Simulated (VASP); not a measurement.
# Ta (Pm-3m) in VASP: single point with PBEsol

Aim: the single point of Ta with PBEsol.

Program: VASP 6.6.1. These are calculated values, not measurements. Logs are shortened: lines on timing, memory, paths and dates and some standing lists are left out, and cuts for length are marked.

## Step 1: The cell of the first run

Symmetry: Pm-3m, No. 221, cubic system. The conventional cell has a = 2.148 Å, b = 2.148 Å, c = 2.148 Å, α = 90.00°, β = 90.00°, γ = 90.00°. Ta (site symmetry m-3m) has 6 Ta at 2.15 Å within 2.8 Å.

This isn't the form of Ta at room conditions, which is bcc.

## Step 2: Single point, PBEsol

INCAR reads:

```
SYSTEM = Ta
PREC = Accurate ; ENCUT = 500
EDIFF = 1E-6 ; ISMEAR = -1
SIGMA = 0.1 ; LREAL = .False.
LASPH = .True. ; NELM = 120
ALGO = Normal ; ISIF = 2
LWAVE = .False. ; LCHARG = .False.
GGA = PS ; NBANDS = 12
GGA_COMPAT = .False.
```

KPOINTS reads:

```
Automatic mesh
0
Gamma
  18 18 18
  0 0 0
```

POSCAR reads:

```
Ta
1.0
    2.1475185282      0.0000000000      0.0000000000
    0.0000000000      2.1475185282      0.0000000000
    0.0000000000      0.0000000000      2.1475185282
Ta
1
Direct
    0.0000000000      0.0000000000      0.0000000000
```

Potentials or basis: VASP PAW PBE potentials, release 64 (Ta_pv).

The run is started by

```
$ cat potpaw_PBE.64/Ta_pv/POTCAR > POTCAR
$ mpirun -np 1 vasp_std > vasp.out
```

OUTCAR:

```text
SYSTEM = Ta
   PREC = Accurate
   ENCUT = 500
   EDIFF = 1E-6
   ISMEAR = -1
   LREAL = .False.
   LASPH = .True.
   NELM = 120
   ISIF = 2
   GGA = PS

 ion  position               nearest neighbor table
   1  0.000  0.000  0.000-

  LATTYP: Found a simple cubic cell.
 ALAT       =     2.1475185282

  Lattice vectors:

 A1 = (   2.1475185282,   0.0000000000,   0.0000000000)
 A2 = (   0.0000000000,   2.1475185282,   0.0000000000)
 A3 = (   0.0000000000,   0.0000000000,   2.1475185282)

Analysis of symmetry for initial positions (statically):
=====================================================================
 Subroutine PRICEL returns:
 Original cell was already a primitive cell.

 Routine SETGRP: Setting up the symmetry group for a
 simple cubic supercell.

 Subroutine GETGRP returns: Found 48 space group operations
 (whereof 48 operations were pure point group operations)
 out of a pool of 48 trial point group operations.

The static configuration has the point symmetry O_h .

Analysis of symmetry for dynamics (positions and initial velocities):
=====================================================================
 Subroutine PRICEL returns:
 Original cell was already a primitive cell.

 Routine SETGRP: Setting up the symmetry group for a
 simple cubic supercell.

 Subroutine GETGRP returns: Found 48 space group operations
 (whereof 48 operations were pure point group operations)
 out of a pool of 48 trial point group operations.

The dynamic configuration has the point symmetry O_h .

 Subroutine INISYM returns: Found 48 space group operations
 (whereof 48 operations are pure point group operations),
 and found     1 'primitive' translations

----------------------------------------------------------------------------------------

                                     Primitive cell

  volume of cell :       9.9040

  direct lattice vectors                    reciprocal lattice vectors
     2.147518528  0.000000000  0.000000000     0.465653724  0.000000000  0.000000000
     0.000000000  2.147518528  0.000000000     0.000000000  0.465653724  0.000000000
     0.000000000  0.000000000  2.147518528     0.000000000  0.000000000  0.465653724

  length of vectors
     2.147518528  2.147518528  2.147518528     0.465653724  0.465653724  0.465653724

  position of ions in fractional coordinates (direct lattice)
     0.000000000  0.000000000  0.000000000

  ion indices of the primitive-cell ions
   primitive index   ion index
                 1           1

----------------------------------------------------------------------------------------

 KPOINTS: Automatic mesh

Automatic generation of k-mesh.
 Grid dimensions read from file:
 generate k-points for:   18   18   18

 Generating k-lattice:

  Cartesian coordinates                     Fractional coordinates (reciprocal lattice)
     0.025869651  0.000000000  0.000000000     0.055555556  0.000000000  0.000000000
     0.000000000  0.025869651  0.000000000     0.000000000  0.055555556  0.000000000
     0.000000000  0.000000000  0.025869651     0.000000000  0.000000000  0.055555556

  Length of vectors
     0.025869651  0.025869651  0.025869651

  Shift w.r.t. Gamma in fractional coordinates (k-lattice)
     0.000000000  0.000000000  0.000000000

 Subroutine IBZKPT returns following result:
 ===========================================

 Found    220 irreducible k-points:

 Following reciprocal coordinates:
            Coordinates               Weight
  0.000000  0.000000  0.000000      1.000000
  0.055556  0.000000  0.000000      6.000000
  0.111111  0.000000  0.000000      6.000000
  0.166667  0.000000  0.000000      6.000000
  0.222222  0.000000  0.000000      6.000000
  0.277778  0.000000  0.000000      6.000000
[... 16 lines left out ...]
  0.277778  0.111111  0.000000     24.000000
  0.333333  0.111111  0.000000     24.000000
 [... further k-points ...]
   k-points           NKPTS =    220   k-points in BZ     NKDIM =    220   number of bands    NBANDS=     12
   number of dos      NEDOS =    301   number of ions     NIONS =      1
   total plane-waves  NPLWV =   4096
   dimension x,y,z NGX =    16 NGY =   16 NGZ =   16
   dimension x,y,z NGXF=    32 NGYF=   32 NGZF=   32
   ions per type =               1
   NGX,Y,Z   is equivalent  to a cutoff of  12.39, 12.39, 12.39 a.u.
   NGXF,Y,Z  is equivalent  to a cutoff of  24.77, 24.77, 24.77 a.u.
 SYSTEM =  Ta
   PREC   = accura    normal or accurate (medium, high low for compatibility)
   ISTART =      0    job   : 0-new  1-cont  2-samecut
   ICHARG =      2    charge: 1-file 2-atom 10-const
   ISPIN  =      1    spin polarized calculation?
   LNONCOLLINEAR =      F non collinear calculations
   LSORBIT =      F    spin-orbit coupling
   LASPH  =      T    aspherical Exc in radial PAW
   ENCUT  =  500.0 eV  36.75 Ry    6.06 a.u.   3.92  3.92  3.92*2*pi/ulx,y,z
   NELM   =    120;   NELMIN=  2; NELMDL= -5     # of ELM steps
   EDIFF  = 0.1E-05   stopping-criterion for ELM
   LREAL  =      F    real-space projection
   EDIFFG = 0.1E-04   stopping-criterion for IOM
   NSW    =      0    number of steps for IOM
   IBRION =     -1    ionic relax: 0-MD 1-quasi-New 2-CG
   NFREE  =      0    steps in history (QN), initial steepest desc. (CG)
   ISIF   =      2    stress and relaxation
   ISYM   =      2    0-nonsym 1-usesym 2-fastsym
   POTIM  = 0.5000    time-step for ionic-motion
   TEBEG  =    0.0;   TEEND  =   0.0 temperature during run
   PSTRESS=    0.0 pullay stress
   NELECT =      11.0000    total number of electrons
   NUPDOWN=      -1.0000    fix difference up-down
   EMIN   =  10.00;   EMAX   =-10.00  energy-range for DOS
   EFERMI =   0.00;   METHOD = LEGACY
   ISMEAR =    -1;   SIGMA  =   0.10  broadening in eV -4-tet -1-fermi 0-gaus
   EFERMI_NEDOS =   21; number of points for ismear=-14 and -15
   IALGO  =     38    algorithm
   IMIX   =      4    mixing-type and parameters
     AMIX     =   0.40;   BMIX     =  1.00
     AMIX_MAG =   1.60;   BMIX_MAG =  1.00
  volume/ion in A,a.u.               =       9.90        66.84
  Fermi-wavevector in a.u.,A,eV,Ry     =   1.695387  3.203817 39.107723  2.874337
  Thomas-Fermi vector in A             =   2.776440
   LORBIT       =      0    0 simple, 1 ext, 2 COOP (PROOUT), +10 PAW based schemes
   GGA     = PS    functional components
   LHFCALC =     F    Hartree Fock is set to
   AEXX    =    0.0000 exact exchange contribution
   IVDW    =     0    specifies the selected vdW correction
   LEPSILON=     F    determine dielectric tensor
   LRPA    =     F    only Hartree local field effects (RPA)
 non-spin polarized calculation
  energy-cutoff  :      500.00
  volume of cell :        9.90
 maximum number of plane-waves:       280
 NGX is ok and might be reduce to    16

 number of electron      10.9999998 magnetization

 Free energy of the ion-electron system (eV)
  ---------------------------------------------------
  ext. energy  EPLUGINS =         0.00000000
  ---------------------------------------------------
  free energy    TOTEN  =        -3.76390612 eV

  energy without entropy =       -3.73970311  energy(sigma->0) =       -3.75180461

 E-fermi :  12.0273     XC(G=0): -16.0017

 val. band max:       12.0210560705   @ k =   0.3333   0.1111   0.0000
 cond. band min:      12.0320738127   @ k =   0.3889   0.1667   0.1667
 fundamental gap:      0.0110177422
 Fermi energy:        12.0273429532

 k-point     1 :       0.0000    0.0000    0.0000
  band No.  band energies     occupation
      1     -19.5645      2.00000
      2     -19.5645      2.00000
      3     -19.5645      2.00000
      4       2.4772      2.00000
      5       4.4096      2.00000
      6       4.4096      2.00000
      7      25.0152      0.00000
      8      25.0152      0.00000
      9      25.0152      0.00000
     10      27.3078      0.00000
     11      35.9232      0.00000
     12      35.9232      0.00000

 k-point     2 :       0.0556    0.0000    0.0000
  band No.  band energies     occupation
      1     -19.9043      2.00000
      2     -19.5389      2.00000
      3     -19.5389      2.00000
      4       2.7046      2.00000
      5       4.4690      2.00000
      6       4.8113      2.00000
      7      24.4133      0.00000
      8      24.4133      0.00000
      9      25.0528      0.00000
     10      27.3018      0.00000
     11      35.0015      0.00000
     12      36.5020      0.00000

 k-point     3 :       0.1111    0.0000    0.0000
  band No.  band energies     occupation
      1     -20.8166      2.00000
      2     -19.4647      2.00000
      3     -19.4647      2.00000
      4       3.1843      2.00000
      5       4.6433      2.00000
      6       6.0919      2.00000
      7      22.9567      0.00000
      8      22.9567      0.00000
      9      25.1623      0.00000
     10      27.2840      0.00000
     11      33.0488      0.00000
     12      37.8700      0.00000
[... 286 lines left out ...]
 k-point    23 :       0.2778    0.1111    0.0000
  band No.  band energies     occupation
      1     -24.5738      2.00000
      2     -20.2291      2.00000
      3     -18.9501      2.00000
      4       5.5997      2.00000
      5       7.2587      2.00000
      6      12.0619      0.82870
      7      16.9425      0.00000
      8      18.0021      0.00000
      9      23.9987      0.00000
     10      27.1797      0.00000
     11      29.5528      0.00000
     12      35.1426      0.00000

 k-point    24 :       0.3333    0.1111    0.0000
  band No.  band energies     occupation
      1     -25.6693      2.00000
      2     -20.0566      2.00000
      3     -18.7985      2.00000
      4       6.2387      2.00000
      5       7.7547      2.00000
      6      12.0211      1.03142
      7      16.6909      0.00000
      8      17.4718      0.00000
      9      24.2640      0.00000
     10      27.1637      0.00000
     11      29.4924      0.00000
     12      33.4994      0.00000

 [... further k-points ...]

------------------------ aborting loop because EDIFF is reached ----------------------------------------

  FORCE on cell =-STRESS in cart. coord.  units (eV):
  Direction    XX          YY          ZZ          XY          YZ          ZX
  --------------------------------------------------------------------------------------
  -------------------------------------------------------------------------------------
  Total       27.8691521     27.8691521     27.8691521      0.0000000     -0.0000000      0.0000000
  in kB     4508.4118146   4508.4118146   4508.4118146      0.0000000     -0.0000000      0.0000000
  external PRESSURE =    4508.4118146 kB  Pullay stress =       0.0000000 kB

 VOLUME and BASIS-vectors are now :
 -----------------------------------------------------------------------------
  energy-cutoff  :      500.00
  volume of cell :        9.90
      direct lattice vectors                 reciprocal lattice vectors
     2.147518528  0.000000000  0.000000000     0.465653724  0.000000000  0.000000000
     0.000000000  2.147518528  0.000000000     0.000000000  0.465653724  0.000000000
     0.000000000  0.000000000  2.147518528     0.000000000  0.000000000  0.465653724

 POSITION                                       TOTAL-FORCE (eV/Angst)
 -----------------------------------------------------------------------------------
      0.00000      0.00000      0.00000         0.000000      0.000000      0.000000
 -----------------------------------------------------------------------------------
    total drift:                               -0.000000     -0.000000      0.000000

  FREE ENERGIE OF THE ION-ELECTRON SYSTEM (eV)
  ---------------------------------------------------
  free  energy   TOTEN  =        -3.7639061159 eV

  energy  without entropy=       -3.7397031119  energy(sigma->0) =       -3.75180461
```

It took 6.2 s on 1 thread of Intel Xeon 8481C, shared host; peak memory 0.14 GiB.

Results:

```
Free energy            : -3.7639 eV
Pressure               : 450.8 GPa
Band gap on the k mesh : zero (an odd number of electrons rules out a gap without spin polarisation)
```

Caveat: the cell stands under pressure; the PAW data sets were made with another functional, which shifts forces and pressure a little; spin-orbit coupling is left out, which moves the levels of the heavy elements.
